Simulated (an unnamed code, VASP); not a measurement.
# One calculation of Ir, two programs

```
Ir
1.0
     0.00000    1.90609    1.90609
     1.90609    0.00000    1.90609
     1.90609    1.90609    0.00000
Ir
1
Cartesian
  0.0000 0.0000 0.0000
```

Alike in both runs: task single point; functional LDA; k mesh 14 × 14 × 14; occupations methfessel-paxton of order 1, width 0.6 eV; no spin polarisation.

```csv
,VASP,unnamed code
version,VASP 6.6.1,unnamed code
potentials or method,"VASP PAW LDA potentials, release 64 (Ir_sv_GW), cutoff 500 eV","plane waves (420 eV) with PAW, scalar-relativistic"
valence electrons in the cell,17,17
```

```csv
,VASP,unnamed code,unnamed code less VASP
pressure (GPa),-2.1,-0.4,+1.75
```

LDA's correlation is that of Perdew and Zunger in VASP and of Perdew and Wang (1992) in the unnamed code.

Spin-orbit coupling is off throughout.

How long it took:

- unnamed code: 0.79 s of wall time on 2 threads of an Arm Neoverse V2, started by `dft run input.yaml --threads 2 --pin off --max-ram 5120MiB --backend cpu --events-out ev --progress --plain --runs-dir out`.

Each run was timed once on a host shared with other jobs, which can slow it. A run may also have computed things that aren't shown. The unnamed code was a development build. These times show the scale of the cost.
